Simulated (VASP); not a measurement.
# MoS2 in VASP: single point with PBEsol+D3(BJ)

Aim: the single point of MoS2 with PBEsol+D3(BJ).

Program: VASP 6.6.1. These are calculated values, not measurements. Logs are shortened: lines on timing, memory, paths and dates and some standing lists are left out, and cuts for length are marked.

## (1) The cell of the first run

The cell holds a slab with vacuum, 3 atoms: a = 3.191 Å, b = 3.191 Å, c = 25.920 Å, α = 90.00°, β = 90.00°, γ = 120.00°.

## (2) Single point, PBEsol+D3(BJ)

Contents of INCAR:

```
PREC = Accurate
ENCUT = 400
EDIFF = 1E-6
ISMEAR = 0
SIGMA = 0.04
LREAL = False
LASPH = True
NELM = 120
ALGO = Normal
ISIF = 2
LWAVE = False
LCHARG = False
LDIPOL = True
IDIPOL = 3
DIPOL = 0.5 0.5 0.364
GGA = PS
IVDW = 12
NBANDS = 20
GGA_COMPAT = False
NELMDL = -8
```

Contents of KPOINTS:

```
regular mesh
0
Gamma
  12 12 1
```

Contents of POSCAR:

```
MoS2
1.0
    3.1908400834      0.0000000000      0.0000000000
   -1.5954200417      2.7633485716      0.0000000000
    0.0000000000      0.0000000000     25.9200000000
S Mo
2 1
Direct
    0.6666666667      0.3333333333      0.3044294804
    0.6666666667      0.3333333333      0.4229063649
    0.3333333333      0.6666666667      0.3637894293
```

Potentials or basis: VASP PAW PBE potentials, release 64 (S, Mo_sv).

Started as:

```bash
$ cat potpaw_PBE.64/S/POTCAR potpaw_PBE.64/Mo_sv/POTCAR > POTCAR
$ mpirun -np 1 vasp_std > vasp.out
```

OUTCAR:

```text
PREC = Accurate
   ENCUT = 400
   EDIFF = 1E-6
   ISMEAR = 0
   LREAL = False
   LASPH = True
   NELM = 120
   ISIF = 2
   GGA = PS
   IVDW = 12
   NELMDL = -8
 IVDW          = 12

 ion  position               nearest neighbor table
   1  0.667  0.333  0.304-   3 2.40   3 2.40   3 2.40
   2  0.667  0.333  0.423-   3 2.40   3 2.40   3 2.40
   3  0.333  0.667  0.364-   2 2.40   2 2.40   2 2.40   1 2.40   1 2.40   1 2.40

  LATTYP: Found a hexagonal cell.
 ALAT       =     3.1908400834
 C/A-ratio  =     8.1232525989

  Lattice vectors:

 A1 = (   3.1908400834,   0.0000000000,   0.0000000000)
 A2 = (  -1.5954200417,   2.7633485716,   0.0000000000)
 A3 = (   0.0000000000,   0.0000000000,  25.9200000000)

Analysis of symmetry for initial positions (statically):
=====================================================================
 Subroutine PRICEL returns:
 Original cell was already a primitive cell.

 Routine SETGRP: Setting up the symmetry group for a
 hexagonal supercell.

 Subroutine GETGRP returns: Found  6 space group operations
 (whereof  6 operations were pure point group operations)
 out of a pool of 24 trial point group operations.

The static configuration has the point symmetry C_3v.

Analysis of symmetry for dynamics (positions and initial velocities):
=====================================================================
 Subroutine PRICEL returns:
 Original cell was already a primitive cell.

 Routine SETGRP: Setting up the symmetry group for a
 hexagonal supercell.

 Subroutine GETGRP returns: Found  6 space group operations
 (whereof  6 operations were pure point group operations)
 out of a pool of 24 trial point group operations.

The dynamic configuration has the point symmetry C_3v.

 Subroutine INISYM returns: Found  6 space group operations
 (whereof  6 operations are pure point group operations),
 and found     1 'primitive' translations

----------------------------------------------------------------------------------------

                                     Primitive cell

  volume of cell :     228.5471

  direct lattice vectors                    reciprocal lattice vectors
     3.190840083  0.000000000  0.000000000     0.313397091  0.180939895  0.000000000
    -1.595420042  2.763348572  0.000000000     0.000000000  0.361879790  0.000000000
     0.000000000  0.000000000 25.920000000     0.000000000  0.000000000  0.038580247

  length of vectors
     3.190840083  3.190840083 25.920000000     0.361879790  0.361879790  0.038580247

[... 83 lines left out ...]
   ISYM   =      2    0-nonsym 1-usesym 2-fastsym
   POTIM  = 0.5000    time-step for ionic-motion
   TEBEG  =    0.0;   TEEND  =   0.0 temperature during run
   PSTRESS=    0.0 pullay stress
   NELECT =      26.0000    total number of electrons
   NUPDOWN=      -1.0000    fix difference up-down
   EMIN   =  10.00;   EMAX   =-10.00  energy-range for DOS
   EFERMI =   0.00;   METHOD = LEGACY
   ISMEAR =     0;   SIGMA  =   0.04  broadening in eV -4-tet -1-fermi 0-gaus
   EFERMI_NEDOS =   21; number of points for ismear=-14 and -15
   IALGO  =     38    algorithm
   IMIX   =      4    mixing-type and parameters
     AMIX     =   0.40;   BMIX     =  1.00
     AMIX_MAG =   1.60;   BMIX_MAG =  1.00
  volume/ion in A,a.u.               =      76.18       514.10
  Fermi-wavevector in a.u.,A,eV,Ry     =   0.793245  1.499016  8.561299  0.629238
  Thomas-Fermi vector in A             =   1.899143
   LORBIT       =      0    0 simple, 1 ext, 2 COOP (PROOUT), +10 PAW based schemes
   GGA     = PS    functional components
   LHFCALC =     F    Hartree Fock is set to
   AEXX    =    0.0000 exact exchange contribution
   IVDW    =    12    specifies the selected vdW correction
   LEPSILON=     F    determine dielectric tensor
   LRPA    =     F    only Hartree local field effects (RPA)
 non-spin polarized calculation
 Gauss-broadening in eV      SIGMA  =   0.04
  energy-cutoff  :      400.00
  volume of cell :      228.55
 maximum number of plane-waves:      4188
 NGX is ok and might be reduce to    24
   NGX = 11   NGY = 11   NGZ = 85

 dipolmoment           0.000000      0.000000     -0.000057 electrons x Angstroem

 number of electron      26.0000001 magnetization

 dipolmoment           0.000000      0.000000      0.000262 electrons x Angstroem

 Free energy of the ion-electron system (eV)
  ---------------------------------------------------
  ext. energy  EPLUGINS =         0.00000000
  ---------------------------------------------------
  free energy    TOTEN  =       -23.39967068 eV

  energy without entropy =      -23.39967068  energy(sigma->0) =      -23.39967068

 E-fermi :  -2.6855     XC(G=0):  -2.9521

 val. band max:       -2.8851323601   @ k =   0.0000   0.0000   0.0000
 cond. band min:      -1.4327284296   @ k =   0.3333   0.3333   0.0000
 fundamental gap:      1.4524039304
 Fermi energy:        -2.6854706235

 k-point     1 :       0.0000    0.0000    0.0000
  band No.  band energies     occupation
      1     -63.7485      2.00000
      2     -37.9306      2.00000
      3     -37.7310      2.00000
      4     -37.7310      2.00000
      5     -17.1180      2.00000
      6     -15.7086      2.00000
[... 426 lines left out ...]
     19       4.6827      0.00000
     20       6.6344      0.00000

------------------------ aborting loop because EDIFF is reached ----------------------------------------

 vacuum level on the upper side and lower side of the slab       (xc-potential included)        -0.005        -0.011

 Edisp (eV)   -0.71728

 E8    (eV) :    -0.4703

  FORCE on cell =-STRESS in cart. coord.  units (eV):
  Direction    XX          YY          ZZ          XY          YZ          ZX
  --------------------------------------------------------------------------------------
  -------------------------------------------------------------------------------------
  Total      -2.15047    -2.15047     0.09615     0.00000     0.00000     0.00000
  in kB     -15.07538   -15.07538     0.67403     0.00000     0.00000     0.00000
  external pressure =       -9.83 kB  Pullay stress =        0.00 kB

 VOLUME and BASIS-vectors are now :
 -----------------------------------------------------------------------------
  energy-cutoff  :      400.00
  volume of cell :      228.55
      direct lattice vectors                 reciprocal lattice vectors
     3.190840083  0.000000000  0.000000000     0.313397091  0.180939895  0.000000000
    -1.595420042  2.763348572  0.000000000     0.000000000  0.361879790  0.000000000
     0.000000000  0.000000000 25.920000000     0.000000000  0.000000000  0.038580247

 POSITION                                       TOTAL-FORCE (eV/Angst)
 -----------------------------------------------------------------------------------
      1.59542      0.92112      7.89081        -0.000000      0.000000     -0.019955
      1.59542      0.92112     10.96173        -0.000000      0.000000      0.117486
     -0.00000      1.84223      9.42942         0.000000     -0.000000     -0.097530
 -----------------------------------------------------------------------------------
    total drift:                                0.000000     -0.000000      0.000075

  FREE ENERGIE OF THE ION-ELECTRON SYSTEM (eV)
  ---------------------------------------------------
  free  energy   TOTEN  =       -24.1169498266 eV

  energy  without entropy=      -24.1169498266  energy(sigma->0) =      -24.11694983

 vacuum level on the upper side and lower side of the slab         2.980         2.974
```

Run time: 1.8 min. Hardware: 1 thread of Intel Xeon (Emerald Rapids), shared host; peak memory 0.31 GiB.

What came out:

| Property | Result |
| --- | --- |
| Free energy | -24.1169 eV |
| Largest force | 0.117 eV/Å |
| Band gap on the k mesh | 1.45 eV (least direct gap 1.62 eV) |
| Dispersion energy per atom | -0.239 eV |

Forces on the atoms (eV/Å):
```
S    0.000  0.000 -0.020
S    0.000  0.000  0.117
Mo   0.000  0.000 -0.098
```

Levels at points of the mesh, in eV from the valence-band top:
| k point | band 10 | band 11 | band 12 | band 13 | band 14 | band 15 | band 16 | band 17 |
| --- | --- | --- | --- | --- | --- | --- | --- | --- |
| (0.00, 0.00, 0.00) | -1.78 | -1.73 | -1.73 | 0.00 | 2.65 | 2.65 | 2.99 | 2.99 |
| (0.50, 0.00, 0.00) | -3.38 | -1.89 | -1.16 | -0.75 | 2.09 | 2.63 | 3.81 | 4.31 |

Caveat: the PAW data sets were made with another functional, which shifts forces and pressure a little.
